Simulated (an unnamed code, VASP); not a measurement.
## ZrN in VASP and in the unnamed code

The input INCAR:

```
SYSTEM = ZrN
ALGO = Normal
DIPOL = 0.5 0.5 0.424
EDIFF = 1E-7
ENCUT = 520
GGA = PE
IDIPOL = 3
ISIF = 2
ISMEAR = 0
IVDW = 12
LASPH = .True.
LCHARG = .True.
LDIPOL = .True.
LELF = .True.
LREAL = Auto
LVACPOTAV = .True.
LVHAR = .True.
LWAVE = .False.
NBANDS = 120
NELM = 80
PREC = Accurate
SIGMA = 0.1
```

KPOINTS

```
k-points
0
Gamma
  3 3 1
  0 0 0
```

POSCAR

```
ZrN
1.0
    6.4475937667      0.0000000000      0.0000000000
    0.0000000000      6.4475937667      0.0000000000
    0.0000000000      0.0000000000     24.1646372748
Zr N
12 12
Direct
    0.2500000000      0.2500000000      0.3310622836
    0.2500000000      0.7500000000      0.3310622836
    0.7500000000      0.2500000000      0.3310622836
    0.7500000000      0.7500000000      0.3310622836
    0.5000312003      0.5001470853      0.4238034954
    0.5000659028      0.0001516760      0.4238084420
    0.0000611486      0.5001585385      0.4238072008
    0.0000248951      0.0001390520      0.4238053594
    0.7500505133      0.7501569718      0.5160402455
    0.7499659020      0.2499760147      0.5127261251
    0.2500051331      0.7499431132      0.5127336071
    0.2500434281      0.2501532975      0.5160310593
    0.5000000000      0.5000000000      0.3310622836
    0.5000000000      0.0000000000      0.3310622836
    0.0000000000      0.5000000000      0.3310622836
    0.0000000000      0.0000000000      0.3310622836
    0.7500040961      0.7500245291      0.4214021650
    0.7500423139      0.2501273255      0.4219516682
    0.2500418724      0.7501310529      0.4219555881
    0.2500016872      0.2500177655      0.4213937854
    0.0002173153      0.0002709647      0.5202682820
   -0.0000950685      0.5001556551      0.5202720413
    0.4998951649      0.0001594370      0.5202768280
    0.5002206734      0.5002710032      0.5202741856
```

Input for the unnamed code:

```yaml
crystal:
  lattice:
    - [6.4475937667, 0.0, 0.0]
    - [0.0, 6.4475937667, 0.0]
    - [0.0, 0.0, 24.1646372748]
  atoms:
    - { symbol: Zr, position: [0.25, 0.25, 0.3310622836] }
    - { symbol: Zr, position: [0.25, 0.75, 0.3310622836] }
    - { symbol: Zr, position: [0.75, 0.25, 0.3310622836] }
    - { symbol: Zr, position: [0.75, 0.75, 0.3310622836] }
    - { symbol: "N", position: [0.5, 0.5, 0.3310622836] }
    - { symbol: "N", position: [0.5, 0.0, 0.3310622836] }
    - { symbol: "N", position: [0.0, 0.5, 0.3310622836] }
    - { symbol: "N", position: [0.0, 0.0, 0.3310622836] }
    - { symbol: Zr, position: [0.5000312003, 0.5001470853, 0.4238034954] }
    - { symbol: Zr, position: [0.5000659028, 0.000151676, 0.423808442] }
    - { symbol: Zr, position: [6.11486e-05, 0.5001585385, 0.4238072008] }
    - { symbol: Zr, position: [2.48951e-05, 0.000139052, 0.4238053594] }
    - { symbol: "N", position: [0.7500040961, 0.7500245291, 0.421402165] }
    - { symbol: "N", position: [0.7500423139, 0.2501273255, 0.4219516682] }
    - { symbol: "N", position: [0.2500418724, 0.7501310529, 0.4219555881] }
    - { symbol: "N", position: [0.2500016872, 0.2500177655, 0.4213937854] }
    - { symbol: Zr, position: [0.7500505133, 0.7501569718, 0.5160402455] }
    - { symbol: Zr, position: [0.749965902, 0.2499760147, 0.5127261251] }
    - { symbol: Zr, position: [0.2500051331, 0.7499431132, 0.5127336071] }
    - { symbol: Zr, position: [0.2500434281, 0.2501532975, 0.5160310593] }
    - { symbol: "N", position: [0.0002173153, 0.0002709647, 0.520268282] }
    - { symbol: "N", position: [-9.50685e-05, 0.5001556551, 0.5202720413] }
    - { symbol: "N", position: [0.4998951649, 0.000159437, 0.520276828] }
    - { symbol: "N", position: [0.5002206734, 0.5002710032, 0.5202741856] }
basis:
  ecutwfc: 420
kpoints:
  mp_grid: { grid: [3, 3, 1] }
hamiltonian:
  xc: pbe
  dispersion: d3bj
scf:
  occupations: { method: gaussian, width: 0.1 }
output:
  forces: true
  eigenvalues: true
  write_density: true
  volumetric_format: npy
efield:
  axis: 3
  dipole_correction: true
  ramp_width: 0.04
```

Alike in both runs: task single point; functional PBE; dispersion D3(BJ); k mesh 3 × 3 × 1; occupations gaussian, width 0.1 eV; no spin polarisation.

|  | VASP | unnamed code |
| --- | --- | --- |
| version | VASP 6.6.1 | unnamed code |
| potentials or method | VASP PAW PBE potentials, release 64 (Zr_sv, N) | scalar-relativistic, plane waves, PAW |
| plane-wave cutoff (eV) | 520 | 420 |
| valence electrons in the cell | 204 | 204 |

|  | VASP | unnamed code | unnamed code less VASP |
| --- | --- | --- | --- |
| gap on the k mesh at the Fermi level (eV) | 0.13 | 0.13 | 0.000 |
| least direct gap on the mesh (eV) | 0.13 | 0.13 | 0.000 |
| rms of the force components (eV/Å) | 0.437 | 0.438 | +0.0010 |

Run times:

|  | VASP | unnamed code |
| --- | --- | --- |
| wall time | not given | 37 s |
| run on | 1 core | 4 threads |
| processor | Intel Xeon Platinum 8488C (Sapphire Rapids) | Arm Neoverse V1 |
| launch command | `mpirun -np 1 vasp_std > vasp.out` | `dft run input.yaml --threads 4 --pin off --max-ram 10240MiB --backend cpu --events-out ev --progress --plain --runs-dir out` |

Each time is that of a single run on a host shared with other jobs, which can slow it. A time includes anything else that the run computed. The unnamed code was a development build. These times show the scale of the cost.
